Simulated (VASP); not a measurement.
Crystal: PrW2I2.

```
CELL_PARAMETERS angstrom
4.84557 0.00000 0.00000
0.00000 4.84557 0.00000
0.00000 0.00000 6.40609
ATOMIC_POSITIONS crystal
Pr 0.00000 0.00000 0.00000
W 0.50000 0.50000 0.72471
W 0.50000 0.50000 0.27529
I 0.50000 0.00000 0.50000
I 0.00000 0.50000 0.50000
```

The cell was generated, and may not be a known phase.

| Item | Value |
| --- | --- |
| Program | VASP 6.6.1 |
| Task | relaxation of cell and atoms |
| Functional | PBE |
| Potentials or basis | VASP PAW PBE potentials, release 64 (Pr_3, W_sv, I), 4f in core |
| Cutoff | 500 eV |
| k mesh | 4 × 4 × 3 |
| Occupations | gaussian, width 0.2 eV |
| Spin | no spin polarisation |

At the start: pressure -5.9 GPa; volume 30.08 Å³/atom.

Question: Where does the relaxation end?

Answer: Over 18 steps the energy falls by 682.8 meV/atom and the volume is 26.44 Å³/atom (-12.1 %); space group P4/mmm (No. 123, to 0.1 Å) before and after.

Step by step:
```tsv
step	energy change (eV)	largest force (eV/Å)	pressure (GPa)	volume (Å³)
1	0.0000	1.2220	-5.92	150.41
2	-1.4894	3.8650	4.80	126.75
3	-1.5535	4.5259	8.90	122.01
4	-2.2068	4.1305	9.43	119.68
5	-2.1526	0.3519	15.74	115.69
6	-2.3707	3.4745	10.93	118.12
7	-2.3833	2.7367	12.20	117.22
8	-2.9793	1.4037	5.13	124.64
9	-3.1637	0.8066	-1.48	138.12
10	-3.2003	0.2046	-0.25	134.46
11	-3.2010	0.1160	-0.04	133.91
12	-3.2817	0.4021	-0.83	134.09
13	-3.3419	1.2830	-2.14	134.36
14	-3.3934	0.8308	-0.74	132.34
15	-3.4040	0.5045	0.27	131.02
16	-3.4123	0.1814	0.31	131.49
17	-3.4134	0.0008	0.34	131.73
18	-3.4141	0.0394	0.05	132.21
```

Final structure:
```
CELL_PARAMETERS angstrom
4.94302 0.00000 0.00000
0.00000 4.94302 0.00000
0.00000 0.00000 5.41086
ATOMIC_POSITIONS crystal
Pr 0.00000 0.00000 0.00000
W 0.50000 0.50000 0.78981
W 0.50000 0.50000 0.21019
I 0.50000 0.00000 0.50000
I 0.00000 0.50000 0.50000
```

Caveat: a cell axis changed by over 15 % at a fixed basis, so the end point is rough; the run has no spin polarisation; the relaxation stopped at a loose force limit of 0.08 eV/Å, so its end isn't a converged minimum.

Run time: the PBE cell relaxation behind this (5 atoms in its input) took 6.8 min of wall time on one MPI rank of Intel Xeon 6975P-C (Granite Rapids). Launch command: `mpirun -np 1 vasp_std > vasp.out`. The host was shared with other jobs, which can slow a run.
